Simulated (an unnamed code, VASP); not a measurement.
# ZrTi2C3 in VASP and in the unnamed code

File INCAR:

```
ALGO = Normal
EDIFF = 1E-6
EDIFFG = -0.04
ENCUT = 600
GGA = PE
IBRION = 2
ISIF = 3
ISMEAR = 0
LASPH = True
LCHARG = False
LREAL = False
LWAVE = False
NELM = 80
NSW = 90
PREC = Accurate
SIGMA = 0.1
```

The input KPOINTS:

```
k-points
0
Gamma
  6 6 2
```

The input POSCAR:

```
ZrTi2C3
1.0
    3.4069280400      0.0000000000      0.0000000000
   -1.7034640200      2.9504862300      0.0000000000
    0.0000000000      0.0000000000      8.3452352900
Zr Ti C
1 2 3
Direct
    0.0000000000      0.0000000000      0.5000000000
    0.3333333300      0.6666666700      0.1666666700
    0.6666666700      0.3333333300      0.8333333300
    0.3333333300      0.6666666700      0.6666666700
    0.6666666700      0.3333333300      0.3333333300
    0.0000000000      0.0000000000      0.0000000000
```

Input for the unnamed code:

```yaml
crystal:
  lattice:
    - [3.40692804, 0.0, 0.0]
    - [-1.70346402, 2.95048623, 0.0]
    - [0.0, 0.0, 8.34523529]
  atoms:
    - { symbol: Zr, position: [0.0, 0.0, 0.5] }
    - { symbol: Ti, position: [0.33333333, 0.66666667, 0.16666667] }
    - { symbol: Ti, position: [0.66666667, 0.33333333, 0.83333333] }
    - { symbol: C, position: [0.33333333, 0.66666667, 0.66666667] }
    - { symbol: C, position: [0.66666667, 0.33333333, 0.33333333] }
    - { symbol: C, position: [0.0, 0.0, 0.0] }
basis:
  ecutwfc: 420
kpoints:
  mp_grid: { grid: [6, 6, 2] }
hamiltonian:
  xc: pbe
scf:
  occupations: { method: gaussian, width: 0.1 }
  lower_state_search: "off"
output:
  forces: true
  stress: true
  eigenvalues: true
relax:
  adjacent_minimum: "off"
  f_tol: 0.04
  max_steps: 70
  cell: { stress_tol: 0.4 }
```

Alike in both runs: task relaxation of cell and atoms; functional PBE; k mesh 6 × 6 × 2; occupations gaussian, width 0.1 eV; no spin polarisation.

|  | VASP | unnamed code |
| --- | --- | --- |
| version | VASP 6.6.1 | unnamed code |
| potentials or method | VASP PAW PBE potentials, release 64 (Zr_sv, Ti_sv, C), cutoff 600 eV | scalar-relativistic, plane waves, PAW |
| valence electrons in the cell | 48 | 48 |

VASP gave:

```
gap on the k mesh at the Fermi level, each at its own relaxed structure (eV) : none
relaxed volume (Å³/atom)                                                     : 11.14
relaxed length of the cell vector where the two differ most in proportion (Å)              : 3.169
```

Problem. Which values does the unnamed code return?

Solution. gap on the k mesh at the Fermi level, each at its own relaxed structure (eV): none; relaxed volume (Å³/atom): 11.15; relaxed length of the cell vector where the two differ most in proportion (Å): 3.170.

A gap of «none» marks a metal or a gap that the smearing closes.

The k mesh is coarse, so the values compare programs but aren't converged. Noted on VASP's run: the volume moved by over 15 %.

How long it took:

|  | VASP | unnamed code |
| --- | --- | --- |
| wall time | not given | 15 s |
| run on | 1 core | 1 thread |
| processor | Intel Xeon 8259CL | Arm Neoverse V2 |
| launch command | `mpirun -np 1 vasp_std > vasp.out` | `dft run input.yaml --threads 1 --pin off --max-ram 2560MiB --backend cpu --events-out ev --progress --plain --runs-dir out` |

Each time is that of a single run on a host shared with other jobs, which can slow it. The unnamed code's time covers its whole relaxation, of 7 steps. The unnamed code was a development build. These times show the scale of the cost.
